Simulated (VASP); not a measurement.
Here is a VASP 6.6.1 calculation.

Contents of INCAR:

```
SYSTEM = H3CCl
PREC     = Accurate       ! precision mode
ENCUT    = 520            ! plane-wave cutoff, eV
EDIFF    = 1E-6           ! SCF threshold, eV
ISMEAR   = -1             ! smearing method
SIGMA    = 0.05           ! smearing width, eV
LREAL    = Auto         
LASPH    = .TRUE.         ! aspherical terms in the spheres
NELM     = 120            ! most SCF steps
ALGO     = Normal         ! electronic algorithm
ISIF     = 2              ! what is computed and relaxed
LWAVE    = .FALSE.        ! write WAVECAR
LCHARG   = .TRUE.         ! write CHGCAR
GGA      = PE             ! functional
IVDW     = 12             ! dispersion correction
LELF     = .TRUE.         ! ELF
LVHAR    = .TRUE.       
NBANDS   = 82             ! bands
GGA_COMPAT= .FALSE.
```

File KPOINTS:

```
Automatic mesh
0
G
  1 1 1
  0 0 0
```

Contents of POSCAR:

```
H3CCl
1.0
    9.0287150000      0.0000000000      0.0000000000
    0.0000000000      9.0287150000      0.0000000000
    0.0000000000      0.0000000000      9.0287150000
C Cl H
8 8 24
Direct
    0.6527396202      0.2185139303      0.3340674725
    0.9627948163      0.9034065202      0.8115551327
    0.8054302301      0.8466431823      0.4428094142
    0.2486954124      0.2301988710      1.0351639187
    0.8374281390      0.3512902999      0.8267621694
    0.4362636322      0.6147386422      0.6741490899
    0.1914115132      0.6402793753      0.2675685300
    0.5075694603      0.7772756145      0.0530418781
    0.5635131910      0.1694371790      0.4936582891
    0.8981787552      0.9536794549      0.9897975515
    0.9900855216      0.9318491059      0.4147323290
    0.3003528188      0.3481226287      0.8866156480
    0.8481605633      0.4879985690      0.9744686813
    0.4820065757      0.7990948878      0.5942816890
    0.2465910154      0.4588471338      0.3231024570
    0.4920412262      0.8271719730      0.2369440170
    0.7641508232      0.1766918105      0.3410341339
    0.5940712493      0.1735462909      0.2363459252
    0.6560955795      0.3415325437      0.3276989029
    0.9964430154      0.7828356527      0.8283570807
    0.8827945062      0.9264884316      0.7249536617
    1.0482222553      0.9809037056      0.7935570012
    0.7468393897      0.9186467842      0.5128858315
    0.7587126186      0.8260976230      0.3316418782
    0.8408505529      0.7382113623      0.4928386819
    0.2686761073      0.1073796216      1.0118051129
    0.3197243462      0.2532143278      1.1280010500
    0.1318460047      0.2635147970      1.0596413775
    0.9069729192      0.2638249186      0.8577300313
    0.7255185262      0.3019034270      0.8288665663
    0.8507079911      0.4127165383      0.7164142406
    0.4663011292      0.6312415443      0.7919399383
    0.3173873580      0.5907263658      0.6700732053
    0.5130519681      0.5301640377      0.6319836211
    0.2493931861      0.7208113225      0.3345437308
    0.2341086190      0.6528171506      0.1539200207
    0.0766665024      0.6553091996      0.2797851078
    0.4529880498      0.8572205458     -0.0334266836
    0.6284282979      0.7812075140      0.0198034826
    0.4652157035      0.6641476666      0.0311118470
```

Potentials or basis: VASP PAW PBE potentials, release 64 (C, Cl, H).

Command:

```console
$ cat potpaw_PBE.64/C/POTCAR potpaw_PBE.64/Cl/POTCAR potpaw_PBE.64/H/POTCAR > POTCAR
$ mpirun -np 1 vasp_gam > vasp.out
```

(1) Predict the dispersion energy per atom.

(2) Predict the pressure.

(3) What does it give for the band gap on the k mesh?

## Answers

(1) -0.043 eV.

(2) -0.2 GPa.

(3) 5.17 eV.

Caveat: the k points lie up to 0.70 Å⁻¹ apart; the atoms stand as in a frame of molecular dynamics.

The PBE+D3(BJ) single point behind this (40 atoms in its input) needed 3.3 min on one MPI rank of Intel Xeon (Emerald Rapids). The host was shared, so the time is rough.
